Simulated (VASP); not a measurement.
# SnSe2 (P-3m1) in VASP: notebook

SnSe2 is run at these levels: LDA, PBE; tasks: single point.

Program: VASP 6.6.1. These are calculated values, not measurements. Logs are shortened: lines on timing, memory, paths and dates and some standing lists are left out, and cuts for length are marked.

### Step 1. The cell of the first run

Symmetry: P-3m1, No. 164, trigonal system. The conventional cell has a = 3.825 Å, b = 3.825 Å, c = 6.227 Å, α = 90.00°, β = 90.00°, γ = 120.00°. Within 3.6 Å of Sn (site symmetry -3m) lie 6 Se at 2.71 Å. Within 3.6 Å of Se (site symmetry 3m) lie 3 Sn at 2.71 Å.

### Step 2. Single point, LDA

Contents of INCAR:

```
PREC = Accurate
ENCUT = 500
EDIFF = 1E-6
ISMEAR = 0
SIGMA = 0.01
LREAL = F
LASPH = T
NELM = 120
ALGO = Normal
ISIF = 2
LWAVE = F
LCHARG = F
GGA = CA
NBANDS = 20
GGA_COMPAT = F
```

Contents of KPOINTS:

```
Automatic mesh
0
Gamma
  6 6 2
```

Contents of POSCAR:

```
SnSe2
1.0
    3.8251493292      0.0000000000      0.0000000000
   -1.9125746646      3.3126764923      0.0000000000
    0.0000000000      0.0000000000      6.2270790415
Sn Se
1 2
Direct
    0.0000000000      0.0000000000      0.0000000000
    0.3333333333      0.6666666667      0.2530782243
    0.6666666667      0.3333333333      0.7469217757
```

Potentials or basis: VASP PAW LDA potentials, release 64 (Sn_d, Se).

Run with:

```bash
$ cat potpaw_LDA.64/Sn_d/POTCAR potpaw_LDA.64/Se/POTCAR > POTCAR
$ mpirun -np 1 vasp_std > vasp.out
```

OUTCAR:

```text
PREC = Accurate
   ENCUT = 500
   EDIFF = 1E-6
   ISMEAR = 0
   LREAL = F
   LASPH = T
   NELM = 120
   ISIF = 2
   GGA = CA

 ion  position               nearest neighbor table
   1  0.000  0.000  0.000-   2 2.71   3 2.71   2 2.71   3 2.71   3 2.71   2 2.71
   2  0.333  0.667  0.253-   1 2.71   1 2.71   1 2.71
   3  0.667  0.333  0.747-   1 2.71   1 2.71   1 2.71

  LATTYP: Found a hexagonal cell.
 ALAT       =     3.8251493292
 C/A-ratio  =     1.6279309657

  Lattice vectors:

 A1 = (   3.8251493292,   0.0000000000,   0.0000000000)
 A2 = (  -1.9125746646,   3.3126764923,   0.0000000000)
 A3 = (   0.0000000000,   0.0000000000,   6.2270790415)

Analysis of symmetry for initial positions (statically):
=====================================================================
 Subroutine PRICEL returns:
 Original cell was already a primitive cell.

 Routine SETGRP: Setting up the symmetry group for a
 hexagonal supercell.

 Subroutine GETGRP returns: Found 12 space group operations
 (whereof 12 operations were pure point group operations)
 out of a pool of 24 trial point group operations.

The static configuration has the point symmetry D_3d.

Analysis of symmetry for dynamics (positions and initial velocities):
=====================================================================
 Subroutine PRICEL returns:
 Original cell was already a primitive cell.

 Routine SETGRP: Setting up the symmetry group for a
 hexagonal supercell.

 Subroutine GETGRP returns: Found 12 space group operations
 (whereof 12 operations were pure point group operations)
 out of a pool of 24 trial point group operations.

The dynamic configuration has the point symmetry D_3d.

 Subroutine INISYM returns: Found 12 space group operations
 (whereof 12 operations are pure point group operations),
 and found     1 'primitive' translations

----------------------------------------------------------------------------------------

                                     Primitive cell

  volume of cell :      78.9063

  direct lattice vectors                    reciprocal lattice vectors
     3.825149329  0.000000000  0.000000000     0.261427702  0.150935354  0.000000000
    -1.912574665  3.312676492  0.000000000     0.000000000  0.301870709  0.000000000
     0.000000000  0.000000000  6.227079041     0.000000000  0.000000000  0.160588936

  length of vectors
     3.825149329  3.825149329  6.227079041     0.301870709  0.301870709  0.160588936

  position of ions in fractional coordinates (direct lattice)
     0.000000000  0.000000000  0.000000000
     0.333333333  0.666666667  0.253078224
     0.666666667  0.333333333  0.746921776

  ion indices of the primitive-cell ions
   primitive index   ion index
                 1           1
                 2           2
                 3           3

----------------------------------------------------------------------------------------

 KPOINTS: Automatic mesh

Automatic generation of k-mesh.
 Grid dimensions read from file:
 generate k-points for:    6    6    2

 Generating k-lattice:

  Cartesian coordinates                     Fractional coordinates (reciprocal lattice)
     0.043571284  0.025155892  0.000000000     0.166666667  0.000000000  0.000000000
     0.000000000  0.050311785  0.000000000     0.000000000  0.166666667  0.000000000
     0.000000000  0.000000000  0.080294468     0.000000000  0.000000000  0.500000000

  Length of vectors
     0.050311785  0.050311785  0.080294468

  Shift w.r.t. Gamma in fractional coordinates (k-lattice)
     0.000000000  0.000000000  0.000000000

 Subroutine IBZKPT returns following result:
 ===========================================

 Found     14 irreducible k-points:

 Following reciprocal coordinates:
            Coordinates               Weight
  0.000000  0.000000  0.000000      1.000000
  0.166667  0.000000  0.000000      6.000000
  0.333333 -0.000000  0.000000      6.000000
  0.500000 -0.000000  0.000000      3.000000
  0.166667  0.166667  0.000000      6.000000
  0.333333  0.166667  0.000000     12.000000
  0.333333  0.333333  0.000000      2.000000
  0.000000  0.000000  0.500000      1.000000
  0.166667  0.000000  0.500000      6.000000
  0.333333 -0.000000  0.500000      6.000000
  0.500000 -0.000000  0.500000      3.000000
  0.166667  0.166667  0.500000      6.000000
  0.333333  0.166667  0.500000     12.000000
  0.333333  0.333333  0.500000      2.000000
   k-points           NKPTS =     14   k-points in BZ     NKDIM =     14   number of bands    NBANDS=     20
   number of dos      NEDOS =    301   number of ions     NIONS =      3
   total plane-waves  NPLWV =  37632
   dimension x,y,z NGX =    28 NGY =   28 NGZ =   48
   dimension x,y,z NGXF=    56 NGYF=   56 NGZF=   96
   ions per type =               1   2
   NGX,Y,Z   is equivalent  to a cutoff of  12.17, 12.17, 12.81 a.u.
   NGXF,Y,Z  is equivalent  to a cutoff of  24.34, 24.34, 25.63 a.u.
 SYSTEM =  unknown system
   PREC   = accura    normal or accurate (medium, high low for compatibility)
   ISTART =      0    job   : 0-new  1-cont  2-samecut
   ICHARG =      2    charge: 1-file 2-atom 10-const
   ISPIN  =      1    spin polarized calculation?
   LNONCOLLINEAR =      F non collinear calculations
   LSORBIT =      F    spin-orbit coupling
   LASPH  =      T    aspherical Exc in radial PAW
   ENCUT  =  500.0 eV  36.75 Ry    6.06 a.u.   6.97  6.97 11.35*2*pi/ulx,y,z
   NELM   =    120;   NELMIN=  2; NELMDL= -5     # of ELM steps
   EDIFF  = 0.1E-05   stopping-criterion for ELM
   LREAL  =      F    real-space projection
   EDIFFG = 0.1E-04   stopping-criterion for IOM
   NSW    =      0    number of steps for IOM
   IBRION =     -1    ionic relax: 0-MD 1-quasi-New 2-CG
   NFREE  =      0    steps in history (QN), initial steepest desc. (CG)
   ISIF   =      2    stress and relaxation
   ISYM   =      2    0-nonsym 1-usesym 2-fastsym
   POTIM  = 0.5000    time-step for ionic-motion
   TEBEG  =    0.0;   TEEND  =   0.0 temperature during run
   PSTRESS=    0.0 pullay stress
   NELECT =      26.0000    total number of electrons
   NUPDOWN=      -1.0000    fix difference up-down
   EMIN   =  10.00;   EMAX   =-10.00  energy-range for DOS
   EFERMI =   0.00;   METHOD = LEGACY
   ISMEAR =     0;   SIGMA  =   0.01  broadening in eV -4-tet -1-fermi 0-gaus
   EFERMI_NEDOS =   21; number of points for ismear=-14 and -15
   IALGO  =     38    algorithm
   IMIX   =      4    mixing-type and parameters
     AMIX     =   0.40;   BMIX     =  1.00
     AMIX_MAG =   1.60;   BMIX_MAG =  1.00
  volume/ion in A,a.u.               =      26.30       177.50
  Fermi-wavevector in a.u.,A,eV,Ry     =   1.130738  2.136785 17.395982  1.278569
  Thomas-Fermi vector in A             =   2.267435
   LORBIT       =      0    0 simple, 1 ext, 2 COOP (PROOUT), +10 PAW based schemes
   GGA     = CA    functional components
   LHFCALC =     F    Hartree Fock is set to
   AEXX    =    0.0000 exact exchange contribution
   IVDW    =     0    specifies the selected vdW correction
   LEPSILON=     F    determine dielectric tensor
   LRPA    =     F    only Hartree local field effects (RPA)
 non-spin polarized calculation
 Gauss-broadening in eV      SIGMA  =   0.01
  energy-cutoff  :      500.00
  volume of cell :       78.91
 maximum number of plane-waves:      2020
 NGX is ok and might be reduce to    28

 number of electron      26.0000000 magnetization

 Free energy of the ion-electron system (eV)
  ---------------------------------------------------
  ext. energy  EPLUGINS =         0.00000000
  ---------------------------------------------------
  free energy    TOTEN  =       -13.76487302 eV

  energy without entropy =      -13.76487302  energy(sigma->0) =      -13.76487302

 E-fermi :   3.8660     XC(G=0):  -9.7010

 val. band max:        3.8191510944   @ k =   0.1667   0.0000   0.0000
 cond. band min:       4.4911791542   @ k =   0.5000  -0.0000   0.5000
 fundamental gap:      0.6720280598
 Fermi energy:         3.8660040545

 k-point     1 :       0.0000    0.0000    0.0000
  band No.  band energies     occupation
      1     -17.2797      2.00000
      2     -17.2797      2.00000
      3     -17.2407      2.00000
      4     -17.2285      2.00000
      5     -17.2285      2.00000
      6      -9.9503      2.00000
[... 12 lines left out ...]
     19      12.8452      0.00000
     20      12.8458      0.00000

 k-point     2 :       0.1667    0.0000    0.0000
  band No.  band energies     occupation
      1     -17.2916      2.00000
      2     -17.2710      2.00000
      3     -17.2365      2.00000
      4     -17.2311      2.00000
      5     -17.2266      2.00000
      6      -9.6836      2.00000
[... 12 lines left out ...]
     19      11.9908      0.00000
     20      13.1080      0.00000

 k-point     3 :       0.3333   -0.0000    0.0000
  band No.  band energies     occupation
      1     -17.3188      2.00000
      2     -17.2605      2.00000
      3     -17.2465      2.00000
      4     -17.2156      2.00000
      5     -17.2145      2.00000
      6      -8.9748      2.00000
[... 12 lines left out ...]
     19      12.6897      0.00000
     20      13.4535      0.00000

 k-point     4 :       0.5000   -0.0000    0.0000
  band No.  band energies     occupation
      1     -17.3331      2.00000
      2     -17.2588      2.00000
      3     -17.2512      2.00000
      4     -17.2066      2.00000
      5     -17.2057      2.00000
      6      -8.3654      2.00000
[... 199 lines left out ...]
 k-point    13 :       0.3333    0.1667    0.5000
  band No.  band energies     occupation
      1     -17.3191      2.00000
      2     -17.2705      2.00000
      3     -17.2429      2.00000
      4     -17.2177      2.00000
      5     -17.2059      2.00000
      6      -8.3278      2.00000
[... 12 lines left out ...]
     19      12.0412      0.00000
     20      13.5193      0.00000

 k-point    14 :       0.3333    0.3333    0.5000
  band No.  band energies     occupation
      1     -17.2967      2.00000
      2     -17.2967      2.00000
      3     -17.2269      2.00000
      4     -17.2269      2.00000
      5     -17.2091      2.00000
      6      -7.9250      2.00000
[... 12 lines left out ...]
     19      12.9160      0.00000
     20      12.9230      0.00000

------------------------ aborting loop because EDIFF is reached ----------------------------------------

  FORCE on cell =-STRESS in cart. coord.  units (eV):
  Direction    XX          YY          ZZ          XY          YZ          ZX
  --------------------------------------------------------------------------------------
  -------------------------------------------------------------------------------------
  Total       -0.6918757     -0.6918757     -0.7590364     -0.0000000     -0.0000000      0.0000000
  in kB      -14.0483994    -14.0483994    -15.4120843     -0.0000000     -0.0000000      0.0000000
  external PRESSURE =     -14.5029610 kB  Pullay stress =       0.0000000 kB

 VOLUME and BASIS-vectors are now :
 -----------------------------------------------------------------------------
  energy-cutoff  :      500.00
  volume of cell :       78.91
      direct lattice vectors                 reciprocal lattice vectors
     3.825149329  0.000000000  0.000000000     0.261427702  0.150935354  0.000000000
    -1.912574665  3.312676492  0.000000000     0.000000000  0.301870709  0.000000000
     0.000000000  0.000000000  6.227079041     0.000000000  0.000000000  0.160588936

 POSITION                                       TOTAL-FORCE (eV/Angst)
 -----------------------------------------------------------------------------------
      0.00000      0.00000      0.00000         0.000000      0.000000      0.000000
     -0.00000      2.20845      1.57594        -0.000000      0.000000     -0.013322
      1.91257      1.10423      4.65114         0.000000     -0.000000      0.013322
 -----------------------------------------------------------------------------------
    total drift:                               -0.000000      0.000000      0.000000

  FREE ENERGIE OF THE ION-ELECTRON SYSTEM (eV)
  ---------------------------------------------------
  free  energy   TOTEN  =       -13.7648730227 eV

  energy  without entropy=      -13.7648730227  energy(sigma->0) =      -13.76487302
```

It took 15 s on 1 thread of Intel Xeon 8481C, shared host; peak memory 0.16 GiB.

What came out:

```yaml
Free_energy: -13.7649 eV
Pressure: -1.5 GPa
Largest_force: 0.013 eV/Å
Band_gap_on_the_k_mesh: 0.67 eV (least direct gap 0.93 eV)
```

Forces on the atoms (eV/Å):
```
Sn   0.000  0.000  0.000
Se   0.000  0.000 -0.013
Se   0.000  0.000  0.013
```

Caveat: the k points lie up to 0.50 Å⁻¹ apart; semilocal functionals underestimate gaps, and a narrow one can read as zero; spin-orbit coupling is left out, which moves the levels of the heavy elements. A k mesh can miss the band edges.

### Step 3. Single point, PBE

Edit INCAR of step 2 so:

```diff
@@ -12,3 +12,3 @@
 LCHARG = F
-GGA = CA
+GGA = PE
 NBANDS = 20
```

Contents of KPOINTS:

```
Automatic mesh
0
Gamma
  6 6 4
  0 0 0.5
```

POSCAR is that of step 2.

Potentials or basis: VASP PAW PBE potentials, release 64 (Sn_d, Se).

Run with:

```bash
$ cat potpaw_PBE.64/Sn_d/POTCAR potpaw_PBE.64/Se/POTCAR > POTCAR
$ mpirun -np 1 vasp_std > vasp.out
```

It took 24 s on 1 thread of Intel Xeon 8481C, shared host; peak memory 0.19 GiB.

It converged, with:

```
Free energy            : -11.8132 eV
Pressure               : 3.0 GPa
Largest force          : 0.258 eV/Å
Band gap on the k mesh : 0.69 eV (least direct gap 1.27 eV)
```

Forces on the atoms (eV/Å):
```
Sn   0.000  0.000  0.000
Se   0.000  0.000  0.258
Se   0.000  0.000 -0.258
```

Levels at points of the mesh, in eV from the valence-band top:
```
           k point  band 11  band 12  band 13  band 14  band 15  band 16
(0.00, 0.00, 0.12)    -0.53    -0.25    -0.25     1.38     3.08     4.63
```

Caveat: the cell stands under pressure; semilocal functionals underestimate gaps, and a narrow one can read as zero; spin-orbit coupling is left out, which moves the levels of the heavy elements; a shifted mesh leaves out Γ, where band edges can lie; this functional lacks dispersion, which binds layers or chains, so the pressure and a relaxed spacing across them are unreliable. A k mesh can miss the band edges.

### Step 4. Single point, PBE

Contents of INCAR:

```
PREC = Accurate ; ENCUT = 500
EDIFF = 1E-6 ; ISMEAR = 0
SIGMA = 0.01 ; LREAL = F
LASPH = T ; NELM = 120
ALGO = Normal ; ISIF = 2
LWAVE = F ; LCHARG = F
GGA = PE ; NBANDS = 20
GGA_COMPAT = F
```

Contents of KPOINTS:

```
regular mesh
0
Gamma
  6 6 2
```

POSCAR is that of step 3.

Run with:

```bash
$ cat potpaw_PBE.64/Sn_d/POTCAR potpaw_PBE.64/Se/POTCAR > POTCAR
$ mpirun -np 1 vasp_std > vasp.out
```

Wall time 30 s (1 thread of AMD EPYC (Zen 3), shared host); peak memory 0.16 GiB.

Results (log left out):

```yaml
Free_energy: -11.8198 eV
Pressure: 3.0 GPa
Largest_force: 0.263 eV/Å
Band_gap_on_the_k_mesh: 0.79 eV (least direct gap 1.12 eV)
```

Forces in eV/Å, atoms in the order of the input:
```
Sn   0.000  0.000  0.000
Se   0.000  0.000  0.263
Se   0.000  0.000 -0.263
```

Stress tensor (GPa, compression positive):
```
3.03 0.00 0.00
0.00 3.03 0.00
0.00 0.00 2.86
```

Levels at points of the mesh, in eV from the valence-band top:
```
           k point  band 10  band 11  band 12  band 13  band 14  band 15  band 16  band 17
(0.00, 0.00, 0.00)    -0.52    -0.25    -0.25    -0.07     1.05     3.11     4.70     4.70
(0.50, 0.00, 0.00)    -2.84    -2.42    -1.20    -0.22     1.20     3.80     5.37     5.43
(0.00, 0.00, 0.50)    -0.61    -0.61    -0.09    -0.09     2.49     3.03     4.44     4.44
(0.50, 0.00, 0.50)    -2.25    -1.94    -0.78    -0.61     0.79     4.22     4.78     5.85
```

Caveat: the k points lie up to 0.50 Å⁻¹ apart; semilocal functionals underestimate gaps, and a narrow one can read as zero; spin-orbit coupling is left out, which moves the levels of the heavy elements; this functional lacks dispersion, which binds layers or chains, so the pressure and a relaxed spacing across them are unreliable. A k mesh can miss the band edges.

### Step 5. Single point, PBE

Contents of INCAR:

```
PREC     = Accurate       # precision mode
ENCUT    = 500            # plane-wave cutoff, eV
EDIFF    = 1E-6           # SCF threshold, eV
ISMEAR   = 1              # smearing method
SIGMA    = 0.2            # smearing width, eV
LREAL    = False          # projectors in reciprocal space
LASPH    = True           # aspherical terms in the spheres
NELM     = 120            # most SCF steps
ALGO     = Normal         # electronic algorithm
ISIF     = 2              # what is computed and relaxed
LWAVE    = False          # write WAVECAR
LCHARG   = False          # write CHGCAR
GGA      = PE             # functional
NBANDS   = 20             # bands
GGA_COMPAT= False
```

Contents of KPOINTS:

```
Automatic mesh
0
Gamma
  6 6 4
```

POSCAR is that of step 4.

Run with:

```bash
$ cat potpaw_PBE.64/Sn_d/POTCAR potpaw_PBE.64/Se/POTCAR > POTCAR
$ mpirun -np 1 vasp_std > vasp.out
```

It took 40 s on 1 thread of Intel Xeon 8481C, shared host; peak memory 0.2 GiB.

It converged, with:

- Free energy: -11.8097 eV
- Pressure: 3.0 GPa
- Largest force: 0.268 eV/Å
- Band gap on the k mesh: 0.79 eV (least direct gap 1.12 eV)

Forces on the atoms (eV/Å):
```
Sn   0.000  0.000  0.000
Se   0.000  0.000  0.268
Se   0.000  0.000 -0.268
```

Stress tensor (GPa, compression positive):
```
2.97 0.00 0.00
0.00 2.97 0.00
0.00 0.00 3.04
```

Levels at points of the mesh, in eV from the valence-band top:
```
           k point  band 9  band 10  band 11  band 12  band 13  band 14  band 15  band 16  band 17  band 18
(0.00, 0.00, 0.00)   -0.52    -0.52    -0.25    -0.25    -0.07     1.05     3.11     4.70     4.70     8.09
(0.50, 0.00, 0.00)   -4.27    -2.84    -2.42    -1.20    -0.22     1.20     3.80     5.37     5.43     6.93
(0.00, 0.00, 0.50)   -2.04    -0.61    -0.61    -0.09    -0.09     2.49     3.03     4.44     4.44     7.98
(0.50, 0.00, 0.50)   -4.72    -2.25    -1.94    -0.78    -0.61     0.79     4.22     4.78     5.85     6.18
```

Caveat: semilocal functionals underestimate gaps, and a narrow one can read as zero; spin-orbit coupling is left out, which moves the levels of the heavy elements; this functional lacks dispersion, which binds layers or chains, so the pressure and a relaxed spacing across them are unreliable. A k mesh can miss the band edges.

### Step 6. Overview

```csv
level,potentials or basis,k mesh,smearing,gap on the mesh (eV),pressure (GPa),largest force (eV/Å)
LDA,"VASP PAW LDA potentials, release 64 (Sn_d, Se)",6 × 6 × 2,gaussian 0.01 eV,0.67,-1.5,0.01
PBE,"VASP PAW PBE potentials, release 64 (Sn_d, Se)","6 × 6 × 4, shifted",gaussian 0.01 eV,0.69,3.0,0.26
PBE,"VASP PAW PBE potentials, release 64 (Sn_d, Se)",6 × 6 × 2,gaussian 0.01 eV,0.79,3.0,0.26
PBE,"VASP PAW PBE potentials, release 64 (Sn_d, Se)",6 × 6 × 4,methfessel-paxton 0.2 eV,0.79,3.0,0.27
```

Alike in all rows: task single point; no spin polarisation; cell as given; cutoff (eV) 500.

Caveats: some runs use coarse meshes; semilocal functionals underestimate gaps, and a narrow one can read as zero; spin-orbit coupling is left out, which moves the levels of the heavy elements; this functional lacks dispersion, which binds layers or chains, so the pressure and a relaxed spacing across them are unreliable (at least some runs); the cell stands under pressure (at least some runs); a shifted mesh leaves out Γ, where band edges can lie (at least some runs).

Absolute energies hang on the potentials; compare differences alone.
